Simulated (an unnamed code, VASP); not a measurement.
**Ru: VASP beside the unnamed code**

The input INCAR:

```
ALGO = Normal ; EDIFF = 1E-7
EDIFFG = -0.04 ; ENCUT = 600
GGA = PE ; IBRION = 2
ISIF = 3 ; ISMEAR = 0
LASPH = True ; LCHARG = False
LREAL = False ; LWAVE = False
NELM = 60 ; NSW = 90
PREC = Accurate ; SIGMA = 0.1
```

KPOINTS

```
k-points
0
Gamma
  6 6 6
```

File POSCAR:

```
Ru
1.0
    1.6805794631      0.9702830054      2.9257363241
   -1.6805794631      0.9702830054      2.9257363241
    0.0000000000     -1.9405660108      2.9257363241
Ru
2
Direct
    0.2336400000      0.2336400000      0.2336400000
    0.7663600000      0.7663600000      0.7663600000
```

Input for the unnamed code:

```yaml
crystal:
  lattice:
    - [1.6805794631, 0.9702830054, 2.9257363241]
    - [-1.6805794631, 0.9702830054, 2.9257363241]
    - [0.0, -1.9405660108, 2.9257363241]
  atoms:
    - { symbol: Ru, position: [0.23364, 0.23364, 0.23364] }
    - { symbol: Ru, position: [0.76636, 0.76636, 0.76636] }
basis:
  ecutwfc: 420
kpoints:
  mp_grid: { grid: [6, 6, 6] }
hamiltonian:
  xc: pbe
scf:
  occupations: { method: gaussian, width: 0.1 }
  lower_state_search: "off"
output:
  forces: true
  stress: true
  eigenvalues: true
relax:
  adjacent_minimum: "off"
  f_tol: 0.04
  max_steps: 70
  cell: { stress_tol: 0.4 }
```

Alike in both runs: task relaxation of cell and atoms; functional PBE; k mesh 6 × 6 × 6; occupations gaussian, width 0.1 eV; no spin polarisation.

|  | VASP | unnamed code |
| --- | --- | --- |
| version | VASP 6.6.1 | unnamed code |
| potentials or method | VASP PAW PBE potentials, release 64 (Ru_pv) | scalar-relativistic, plane waves, PAW |
| plane-wave cutoff (eV) | 600 | 420 |
| valence electrons in the cell | 28 | 32 |

|  | VASP | unnamed code | unnamed code less VASP |
| --- | --- | --- | --- |
| gap on the k mesh at the Fermi level, each at its own relaxed structure (eV) | none | none | - |
| relaxed volume (Å³/atom) | 15.96 | 14.21 | -1.750 |
| relaxed length of the cell vector where the two differ most in proportion (Å) | 3.452 | 3.051 | -0.4010 |

A gap of «none» marks a metal or a gap that the smearing closes. VASP's potentials hold 28 valence electrons a cell and the unnamed code's 32, so a difference there can come from the potentials and not from the codes.

The k mesh is coarse, so the values compare programs but aren't converged.
